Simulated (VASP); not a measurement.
# MgS (Imm2) in VASP: single point with PBEsol

Aim: the single point of MgS with PBEsol.

Everything below comes from runs of VASP 6.6.1. Logs are shortened: lines on timing, memory, paths and dates and some standing lists are left out, and cuts for length are marked.

## 1. The cell of the first run

The structure is orthorhombic, space group Imm2 (No. 44). The conventional cell has a = 3.992 Å, b = 4.002 Å, c = 5.659 Å, α = 90.00°, β = 90.00°, γ = 90.00°. Mg (site symmetry mm2) has 4 S at 2.45 Å within 3.2 Å. Within 3.2 Å of S (site symmetry mm2) lie 4 Mg at 2.45 Å.

## 2. Single point, PBEsol

INCAR reads:

```
SYSTEM = MgS
PREC = Accurate
ENCUT = 600
EDIFF = 1E-6
ISMEAR = 0
SIGMA = 0.02
LREAL = .False.
LASPH = .True.
NELM = 120
ALGO = Normal
ISIF = 2
LWAVE = .False.
LCHARG = .False.
GGA = PS
NBANDS = 16
GGA_COMPAT = .False.
```

KPOINTS reads:

```
Automatic mesh
0
Gamma
  6 4 6
  0 0 0
```

POSCAR reads:

```
MgS
1.0
    4.0015863774      0.0000000000      0.0000000000
    0.0000000000      5.6590977259      0.0000000000
    0.0000000000      0.0000000000      3.9918025673
Mg S
2 2
Direct
    0.0000000000     -0.0002375006      0.0000000000
    0.5000000000      0.4997624994      0.5000000000
    0.0000000000      0.2502375006      0.5000000000
    0.5000000000      0.7502375006      0.0000000000
```

Potentials or basis: VASP PAW PBE potentials, release 64 (Mg, S).

Command:

```console
cat potpaw_PBE.64/Mg/POTCAR potpaw_PBE.64/S/POTCAR > POTCAR
mpirun -np 1 vasp_std > vasp.out
```

OUTCAR:

```text
SYSTEM = MgS
   PREC = Accurate
   ENCUT = 600
   EDIFF = 1E-6
   ISMEAR = 0
   LREAL = .False.
   LASPH = .True.
   NELM = 120
   ISIF = 2
   GGA = PS

 ion  position               nearest neighbor table
   1  0.000  1.000  0.000-   3 2.45   3 2.45   4 2.45   4 2.45
   2  0.500  0.500  0.500-   4 2.45   4 2.45   3 2.45   3 2.45
   3  0.000  0.250  0.500-   1 2.45   1 2.45   2 2.45   2 2.45
   4  0.500  0.750  0.000-   2 2.45   2 2.45   1 2.45   1 2.45

  LATTYP: Found a simple orthorhombic cell.
 ALAT       =     3.9918025673
 B/A-ratio  =     1.0024509755
 C/A-ratio  =     1.4176797651

  Lattice vectors:

 A1 = (   0.0000000000,   0.0000000000,   3.9918025673)
 A2 = (   4.0015863774,   0.0000000000,   0.0000000000)
 A3 = (   0.0000000000,   5.6590977259,   0.0000000000)

Analysis of symmetry for initial positions (statically):
=====================================================================
 Subroutine PRICEL returns following result:

  LATTYP: Found a body centered orthorhombic cell.
 ALAT       =     3.9918025673
 B/A-ratio  =     1.0024509755
 C/A-ratio  =     1.4176797651

  Lattice vectors:

 A1 = (  -2.0007931887,  -2.8295488629,  -1.9959012837)
 A2 = (   2.0007931887,  -2.8295488629,   1.9959012837)
 A3 = (  -2.0007931887,   2.8295488629,   1.9959012837)

   2 primitive cells build up your supercell.

 Routine SETGRP: Setting up the symmetry group for a
 simple orthorhombic supercell.

 Subroutine GETGRP returns: Found  4 space group operations
 (whereof  4 operations were pure point group operations)
 out of a pool of  8 trial point group operations.

The static configuration has the point symmetry C_2v.

Analysis of symmetry for dynamics (positions and initial velocities):
=====================================================================
 Subroutine PRICEL returns following result:

  LATTYP: Found a body centered orthorhombic cell.
 ALAT       =     3.9918025673
 B/A-ratio  =     1.0024509755
 C/A-ratio  =     1.4176797651

  Lattice vectors:

 A1 = (  -2.0007931887,  -2.8295488629,  -1.9959012837)
 A2 = (   2.0007931887,  -2.8295488629,   1.9959012837)
 A3 = (  -2.0007931887,   2.8295488629,   1.9959012837)

   2 primitive cells build up your supercell.

 Routine SETGRP: Setting up the symmetry group for a
 simple orthorhombic supercell.

 Subroutine GETGRP returns: Found  4 space group operations
[... 102 lines left out ...]
   NELM   =    120;   NELMIN=  2; NELMDL= -5     # of ELM steps
   EDIFF  = 0.1E-05   stopping-criterion for ELM
   LREAL  =      F    real-space projection
   EDIFFG = 0.1E-04   stopping-criterion for IOM
   NSW    =      0    number of steps for IOM
   IBRION =     -1    ionic relax: 0-MD 1-quasi-New 2-CG
   NFREE  =      0    steps in history (QN), initial steepest desc. (CG)
   ISIF   =      2    stress and relaxation
   ISYM   =      2    0-nonsym 1-usesym 2-fastsym
   POTIM  = 0.5000    time-step for ionic-motion
   TEBEG  =    0.0;   TEEND  =   0.0 temperature during run
   PSTRESS=    0.0 pullay stress
   NELECT =      16.0000    total number of electrons
   NUPDOWN=      -1.0000    fix difference up-down
   EMIN   =  10.00;   EMAX   =-10.00  energy-range for DOS
   EFERMI =   0.00;   METHOD = LEGACY
   ISMEAR =     0;   SIGMA  =   0.02  broadening in eV -4-tet -1-fermi 0-gaus
   EFERMI_NEDOS =   21; number of points for ismear=-14 and -15
   IALGO  =     38    algorithm
   IMIX   =      4    mixing-type and parameters
     AMIX     =   0.40;   BMIX     =  1.00
     AMIX_MAG =   1.60;   BMIX_MAG =  1.00
  volume/ion in A,a.u.               =      22.60       152.51
  Fermi-wavevector in a.u.,A,eV,Ry     =   0.919176  1.736991 11.495352  0.844885
  Thomas-Fermi vector in A             =   2.044341
   LORBIT       =      0    0 simple, 1 ext, 2 COOP (PROOUT), +10 PAW based schemes
   GGA     = PS    functional components
   LHFCALC =     F    Hartree Fock is set to
   AEXX    =    0.0000 exact exchange contribution
   IVDW    =     0    specifies the selected vdW correction
   LEPSILON=     F    determine dielectric tensor
   LRPA    =     F    only Hartree local field effects (RPA)
 non-spin polarized calculation
 Gauss-broadening in eV      SIGMA  =   0.02
  energy-cutoff  :      600.00
  volume of cell :       90.40
 maximum number of plane-waves:      3072
 NGX is ok and might be reduce to    32

 number of electron      16.0000001 magnetization

 Free energy of the ion-electron system (eV)
  ---------------------------------------------------
  ext. energy  EPLUGINS =         0.00000000
  ---------------------------------------------------
  free energy    TOTEN  =       -17.83561730 eV

  energy without entropy =      -17.83561730  energy(sigma->0) =      -17.83561730

 E-fermi :   1.1426     XC(G=0):  -8.5918

 val. band max:        1.0339870968   @ k =   0.0000   0.0000   0.0000
 cond. band min:       4.3407463650   @ k =   0.0000   0.0000   0.0000
 fundamental gap:      3.3067592682
 Fermi energy:         1.1426157354

 k-point     1 :       0.0000    0.0000    0.0000
  band No.  band energies     occupation
      1     -10.2565      2.00000
      2      -9.3329      2.00000
      3      -1.8412      2.00000
      4      -0.0347      2.00000
      5      -0.0133      2.00000
      6       1.0194      2.00000
[... 433 lines left out ...]
      3      -2.0069      2.00000
      4      -2.0069      2.00000
      5       0.1535      2.00000
      6       0.1535      2.00000
[... 8 lines left out ...]
     15       9.9021      0.00000
     16       9.9021      0.00000

 [... further k-points ...]

------------------------ aborting loop because EDIFF is reached ----------------------------------------

  FORCE on cell =-STRESS in cart. coord.  units (eV):
  Direction    XX          YY          ZZ          XY          YZ          ZX
  --------------------------------------------------------------------------------------
  -------------------------------------------------------------------------------------
  Total       -0.1171861     -0.0961790     -0.0390790      0.0000000      0.0000000      0.0000000
  in kB       -2.0770089     -1.7046779     -0.6926375      0.0000000      0.0000000      0.0000000
  external PRESSURE =      -1.4914415 kB  Pullay stress =       0.0000000 kB

 VOLUME and BASIS-vectors are now :
 -----------------------------------------------------------------------------
  energy-cutoff  :      600.00
  volume of cell :       90.40
      direct lattice vectors                 reciprocal lattice vectors
     4.001586377  0.000000000  0.000000000     0.249900891  0.000000000  0.000000000
     0.000000000  5.659097726  0.000000000     0.000000000  0.176706614  0.000000000
     0.000000000  0.000000000  3.991802567     0.000000000  0.000000000  0.250513392

 POSITION                                       TOTAL-FORCE (eV/Angst)
 -----------------------------------------------------------------------------------
      0.00000      5.65775      0.00000         0.000000     -0.000013     -0.000000
      2.00079      2.82820      1.99590        -0.000000     -0.000013     -0.000000
      0.00000      1.41612      1.99590         0.000000      0.000013      0.000000
      2.00079      4.24567      0.00000         0.000000      0.000013      0.000000
 -----------------------------------------------------------------------------------
    total drift:                                0.000000     -0.000027     -0.000000

  FREE ENERGIE OF THE ION-ELECTRON SYSTEM (eV)
  ---------------------------------------------------
  free  energy   TOTEN  =       -17.8356173028 eV

  energy  without entropy=      -17.8356173028  energy(sigma->0) =      -17.83561730
```

Wall time 52 s (1 thread of Intel Xeon (Emerald Rapids), shared host); peak memory 0.26 GiB.

What came out:

```
Free energy            : -17.8356 eV
Pressure               : -0.1 GPa
Band gap on the k mesh : 3.31 eV
```

Caveat: the PAW data sets were made with another functional, which shifts forces and pressure a little. A k mesh can miss the band edges.
